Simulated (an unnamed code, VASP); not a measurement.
# C in VASP and in the unnamed code

```
C
1.0
     2.48393    0.00000    0.00000
    -1.24196    2.15114    0.00000
     0.00000    0.00000    4.09452
C
4
Cartesian
  0.0000 1.4341 -0.0010
  1.2420 0.7170 2.0463
  0.0000 1.4341 1.5323
  1.2420 0.7170 3.5796
```

Change from the starting cell: strained cell.

Alike in both runs: functional LDA; k mesh 9 × 9 × 6; occupations gaussian, width 0.02 eV; no spin polarisation.

The unnamed code relaxed the structure, and its values are those at the end. VASP's run is a single point on that final structure, the one shown.

|  | VASP | unnamed code |
| --- | --- | --- |
| version | VASP 6.6.1 | unnamed code |
| potentials or method | VASP PAW LDA potentials, release 64 (C_h), cutoff 910 eV | scalar-relativistic, plane waves, PAW |
| valence electrons in the cell | 16 | 16 |

The unnamed code gave:

```
gap on the k mesh at the Fermi level (eV) : 3.02
least direct gap on the mesh (eV)         : 4.86
```

Problem. What did VASP give for the same quantities?

Solution. gap on the k mesh at the Fermi level (eV): 3.00; least direct gap on the mesh (eV): 4.86.

LDA's correlation is that of Perdew and Zunger in VASP and of Perdew and Wang (1992) in the unnamed code. The unnamed code's warnings: stress scf threshold loose.

Noted on VASP's run: the cutoff is short for stress, so the pressure is rough.

How long it took:

- unnamed code: 1.6 s of wall time on 4 threads of an Arm Neoverse V1, started by `dft run input.yaml --threads 4 --pin off --max-ram 10240MiB --backend cpu --events-out ev --progress --plain --runs-dir out`.

Each time is that of a single run on a host shared with other jobs, which can slow it. The unnamed code's time covers its whole relaxation, of 4 steps. The unnamed code was a development build. These times show the scale of the cost.
